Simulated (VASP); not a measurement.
Write the native input for VASP 6.6.1 that does the following.

| Item | Value |
| --- | --- |
| Task | single point |
| Functional | r2SCAN |
| Potentials or basis | VASP PAW PBE potentials, release 64 (Pb_d, O) |
| Cutoff | 520 eV |
| k mesh | 12 × 12 × 4 |
| Occupations | gaussian, width 0.01 eV |
| Spin | no spin polarisation |
| Dipole correction | no |
| Further INCAR settings | ALGO = Normal; EDIFF = 1e-07; NBANDS = 28 |

The system is PbO.

```xyz
4
Lattice="4.3647 0.0000 0.0000 -2.1824 3.7800 0.0000 0.0000 0.0000 5.8472" Properties=species:S:1:pos:R:3 pbc="T T T"
Pb    0.0000    2.5200   -0.0566
Pb    2.1824    1.2600    2.8670
O     0.0000    2.5200    2.2493
O     2.1824    1.2600    5.1729
```

This cell differs from its parent crystal: strain +4.0%.

One way to write it, as run:

POSCAR

```
PbO
1.0
    4.3647372492      0.0000000000      0.0000000000
   -2.1823686246      3.7799733387      0.0000000000
    0.0000000000      0.0000000000      5.8471808710
Pb O
2 2
Direct
    0.3333333333      0.6666666667     -0.0096784366
    0.6666666667      0.3333333333      0.4903215634
    0.3333333333      0.6666666667      0.3846784366
    0.6666666667      0.3333333333      0.8846784366
```

INCAR.step1

```
PREC = Accurate ; ENCUT = 520
ISMEAR = 0 ; SIGMA = 0.01
LREAL = False ; LASPH = True
NELM = 80 ; NBANDS = 28
GGA = PE ; ALGO = Normal
EDIFF = 1E-4 ; LWAVE = True
LCHARG = False
```

INCAR.step2

```
PREC = Accurate ; ENCUT = 520
EDIFF = 1E-7 ; ISMEAR = 0
SIGMA = 0.01 ; LREAL = False
LASPH = True ; NELM = 80
ALGO = Normal ; ISIF = 2
LWAVE = False ; LCHARG = False
METAGGA = R2SCAN ; LMIXTAU = True
NBANDS = 28 ; ISTART = 1
```

KPOINTS

```
regular mesh
0
Gamma
  12 12 4
```

Potentials or basis: VASP PAW PBE potentials, release 64 (Pb_d, O).

Launch:

```bash
$ cat potpaw_PBE.64/Pb_d/POTCAR potpaw_PBE.64/O/POTCAR > POTCAR
$ cp INCAR.step1 INCAR
$ mpirun -np 1 vasp_std > vasp.out
$ cp INCAR.step2 INCAR
$ mpirun -np 1 vasp_std > vasp.out
```

It gave:

| Property | Result |
| --- | --- |
| Pressure | -5.4 GPa |
| Largest force | 0.047 eV/Å |
| Band gap on the k mesh | 2.27 eV (least direct gap 2.61 eV) |

Caveat: the cell differs from its parent crystal (strain +4.0%); the cell stands under tension; the structure was generated, so it needn't be the stable form of PbO; the PAW data sets were made with another functional, which shifts forces and pressure a little; spin-orbit coupling is left out, which moves the levels of the heavy elements.

Run time: 14 min on 1 thread of Oxide Virtual Turin-like Processor, on a shared host, peak memory 0.27 GiB.
